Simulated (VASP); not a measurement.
Crystal: Be2H3O.

```xyz
6
Lattice="4.1000 0.0000 0.0000 0.0000 2.3335 2.3335 0.0000 -2.3335 2.3335" Properties=species:S:1:pos:R:3 pbc="T T T"
Be    1.0250    0.0000    0.0000
Be    3.0750    0.0000    0.0000
H     0.0000    0.0000    1.0734
H     2.0500   -1.2601    2.3335
H     2.0500    1.2601    2.3335
O     0.0000    0.0000    3.4535
```

| Quantity | Value |
| --- | --- |
| Program | VASP 6.6.1 |
| Task | relaxation of cell and atoms |
| Functional | PBE |
| Potentials or basis | VASP PAW PBE potentials, release 64 (Be, H, O) |
| Cutoff | 600 eV |
| k mesh | 4 × 5 × 5 |
| Occupations | gaussian, width 0.2 eV |
| Spin | no spin polarisation |

At the start: pressure 1.5 GPa; volume 7.44 Å³/atom.

Question: How do energy, volume and symmetry change on relaxing?

Answer: Over 20 steps the energy falls by 53.4 meV/atom and the volume is 7.66 Å³/atom (+2.9 %); space group Amm2 (No. 38, to 0.1 Å) before and after.

Step by step:
```csv
step,energy change (eV),largest force (eV/Å),pressure (GPa),volume (Å³)
1,0.0000,1.0882,1.53,44.65
2,-0.0872,0.4619,3.82,45.11
3,-0.0872,0.4485,3.78,45.10
4,-0.1339,0.2109,0.83,46.45
5,-0.1438,0.4387,-1.38,47.61
6,-0.1607,0.2128,-0.68,47.85
7,-0.1676,0.3172,0.15,48.10
8,-0.1816,0.2890,-0.25,48.27
9,-0.1975,0.4886,-1.04,48.70
10,-0.2109,0.4770,-1.08,48.73
11,-0.2378,0.4538,-1.05,48.78
12,-0.2145,0.4859,-0.33,48.69
13,-0.2412,0.4445,-0.75,48.78
14,-0.2593,0.3088,-0.84,48.60
15,-0.2876,0.4312,-1.12,48.08
16,-0.3019,0.2000,-1.63,47.77
17,-0.3088,0.2364,-2.28,47.36
18,-0.3160,0.1538,-1.35,46.67
19,-0.3185,0.0912,-0.42,46.03
20,-0.3204,0.0697,-0.22,45.94
```

Final structure:
```cif
data_structure
_symmetry_space_group_name_H-M 'P 1'
_symmetry_Int_Tables_number 1
_cell_length_a 4.2295
_cell_length_b 3.3494
_cell_length_c 3.3494
_cell_angle_alpha 75.492
_cell_angle_beta 90.000
_cell_angle_gamma 90.000
_cell_volume 45.94
loop_
_atom_site_label
_atom_site_type_symbol
_atom_site_fract_x
_atom_site_fract_y
_atom_site_fract_z
_atom_site_occupancy
Be1 Be 0.25886 0.98477 0.98477 1
Be2 Be 0.74114 0.98477 0.98477 1
H1 H 0.00000 0.22569 0.22569 1
H2 H 0.50000 0.25900 0.73798 1
H3 H 0.50000 0.73798 0.25900 1
O1 O 0.00000 0.77779 0.77779 1
```

Caveat: the k points lie up to 0.39 Å⁻¹ apart in the final cell, too coarse for converged energies and pressures of a metal; an odd number of electrons without spin polarisation forces a metal; a magnetic or distorted state may lie lower; the relaxation stopped at a loose force limit of 0.08 eV/Å, so its end isn't a converged minimum.

Time and hardware: the PBE cell relaxation behind this (6 atoms in its input) needed 4.7 min on one MPI rank of Intel Xeon 8481C. Launch command: `mpirun -np 1 vasp_std > vasp.out`. The host was shared, so the time is rough.
